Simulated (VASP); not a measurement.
**CoPtO2: single point with PBE**

Crystal: CoPtO2.

```xyz
4
Lattice="1.4274 0.8241 5.9611 -1.4274 0.8241 5.9611 0.0000 -1.6482 5.9611" Properties=species:S:1:pos:R:3 pbc="T T T"
Co    0.0000    0.0000    8.9416
Pt    0.0000    0.0000    0.0000
O     0.0000    0.0000   15.8741
O     0.0000    0.0000    2.0091
```

```
Program                 : VASP 6.6.1
Task                    : single point
Functional              : PBE
Potentials or basis     : VASP PAW PBE potentials, release 64 (Co, Pt, O)
Cutoff                  : 520 eV
k mesh                  : 18 × 18 × 18
Occupations             : gaussian, width 0.1 eV
Spin                    : no spin polarisation
Dipole correction       : no
k mesh for the DOS      : 27 × 27 × 27
Occupations for the DOS : tetrahedron
Further INCAR settings  : ALGO = Normal; EDIFF = 1e-06; NBANDS = 24
```

The valence electrons inside the program's atomic spheres are Co 8.39; Pt 9.18; O 5.00.

Levels at points of the mesh, in eV from the Fermi level:
| k point | band 14 | band 15 | band 16 | band 17 | band 18 | band 19 |
| --- | --- | --- | --- | --- | --- | --- |
| (0.00, 0.00, 0.00) | -1.60 | -1.60 | -1.50 | 1.78 | 1.78 | 2.68 |

Wall time 81 min on 1 thread of AMD EPYC 7R13 Processor (Zen 3) (shared host), peak memory 1.9 GiB.

Caveat: spin-orbit coupling is left out, which moves the levels of the heavy elements; an odd number of electrons without spin polarisation forces a metal; a magnetic or distorted state may lie lower; the run has no spin polarisation; semilocal functionals often make such compounds metallic where correlation or magnetic order opens a gap, which also shifts bond lengths. Spin polarisation is off, so any magnetic state and its effect on volume and gap are missing.
